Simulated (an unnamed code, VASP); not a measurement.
## BAs in VASP and in the unnamed code

```xyz
2
Lattice="0.0000 2.3885 2.3407 2.3885 0.0000 2.3407 2.3885 2.3885 0.0000" Properties=species:S:1:pos:R:3 pbc="T T T"
B     0.0000    0.0000    0.0000
As    1.1943    1.1943    1.1704
```

Change from the starting cell: z stretched by -2 %, ions relaxed.

Alike in both runs: functional PBE; k mesh 16 × 16 × 16; occupations fermi-dirac, width 0.02 eV; no spin polarisation.

The unnamed code relaxed the structure, and its values are those at the end. VASP's run is a single point on that final structure, the one shown.

|  | VASP | unnamed code |
| --- | --- | --- |
| version | VASP 6.6.1 | unnamed code |
| potentials or method | VASP PAW PBE potentials, release 64 (B, As_d) | plane-wave PAW, scalar-relativistic |
| plane-wave cutoff (eV) | 560 | 420 |
| valence electrons in the cell | 18 | 18 |

VASP gave:

| Property | Result |
| --- | --- |
| gap on the k mesh at the Fermi level (eV) | 0.87 |
| pressure (GPa) | 5.5 |

Task: What did the unnamed code give for the same quantities?

Result: gap on the k mesh at the Fermi level (eV): 0.87; pressure (GPa): 5.8.

The unnamed code's warnings: stress scf threshold loose.

How long it took:

- unnamed code: 12 s of wall time on 1 thread of an Intel Xeon 6975P-C (Granite Rapids), started by `dft run input.yaml --threads 1 --pin off --max-ram 3072MiB --backend cpu --events-out ev --progress --plain --runs-dir out`.

Each time is that of a single run on a host shared with other jobs, which can slow it. The unnamed code's time covers its whole relaxation. The unnamed code was a development build. These times show the scale of the cost.
